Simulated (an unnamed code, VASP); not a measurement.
**PtS2 in VASP and in the unnamed code**

The input INCAR:

```
PREC = Accurate
ENCUT = 500
EDIFF = 1E-6
ISMEAR = 0
SIGMA = 0.03
LREAL = F
LASPH = T
NELM = 200
ALGO = Normal
ISIF = 2
LWAVE = F
LCHARG = F
ISPIN = 2
MAGMOM = -0.5 -0.5 2
LORBIT = 11
LMAXMIX = 4
GGA = PE
IVDW = 12
NBANDS = 22
GGA_COMPAT = F
```

Contents of KPOINTS:

```
Automatic mesh
0
Gamma
  12 12 8
```

File POSCAR:

```
PtS2
1.0
    3.6728560883      0.0000000000      0.0000000000
   -1.8364280442      3.1807866769      0.0000000000
    0.0000000000      0.0000000000      4.7794030140
Pt S
1 2
Direct
    0.0000000000      0.0000000000      0.0000000000
    0.3333333333      0.6666666667      0.2587415406
    0.6666666667      0.3333333333      0.7412584594
```

Input for the unnamed code:

```yaml
crystal:
  lattice:
    - [3.6728560883, 0.0, 0.0]
    - [-1.8364280442, 3.1807866769, 0.0]
    - [0.0, 0.0, 4.779403014]
  atoms:
    - { symbol: Pt, position: [0.0, 0.0, 0.0], spin: -0.5 }
    - { symbol: S, position: [0.3333333333, 0.6666666667, 0.2587415406], spin: -0.5 }
    - { symbol: S, position: [0.6666666667, 0.3333333333, 0.7412584594], spin: 2.0 }
basis:
  ecutrho_ratio: 9
kpoints:
  mp_grid: { grid: [12, 12, 8] }
hamiltonian:
  xc: pbe
  pseudopotentials: { kind: paw, paw: { folder: soft_1 } }
  dispersion: d3bj
scf:
  occupations: { method: gaussian, width: 0.03 }
output:
  forces: true
  eigenvalues: true
  stress: true
magnetization:
  spin_polarized: true
```

Alike in both runs: task single point; functional PBE; dispersion D3(BJ); k mesh 12 × 12 × 8; occupations gaussian, width 0.03 eV; collinear spin.

|  | VASP | unnamed code |
| --- | --- | --- |
| version | VASP 6.6.1 | unnamed code |
| potentials or method | VASP PAW PBE potentials, release 64 (Pt, S) | scalar-relativistic, plane waves, PAW |
| plane-wave cutoff (eV) | 500 | 420 |
| valence electrons in the cell | 22 | 30 |

|  | VASP | unnamed code | unnamed code less VASP |
| --- | --- | --- | --- |
| gap on the k mesh at the Fermi level (eV) | none | none | - |
| pressure (GPa) | -9.6 | -9.2 | +0.37 |
| traceless stress, the component that is largest in VASP (GPa) | 2.60 | 2.48 | -0.124 |
| rms of the force components (eV/Å) | 0.373 | 0.358 | -0.0152 |
| net moment per atom (μB) | 0.00 | 0.00 | 0.000 |

Atom by atom the forces differ by 0.015 eV/Å (rms over components). A gap of «none» marks a metal or a gap that the smearing closes. VASP's potentials hold 22 valence electrons a cell and the unnamed code's 30, so a difference there can come from the potentials and not from the codes. The unnamed code's warnings: seeded moment not kept.

Neither program's run includes spin-orbit coupling.

How long it took:

- unnamed code: 38 s of wall time on 1 thread of an AMD EPYC 9R45 (Zen 5), started by `dft run input.yaml --threads 1 --pin off --max-ram 2048MiB --backend cpu --events-out ev --progress --plain --runs-dir out`.

Each run was timed once on a host shared with other jobs, which can slow it. A run may also have computed things that aren't shown. The unnamed code was a development build. These times show the scale of the cost.
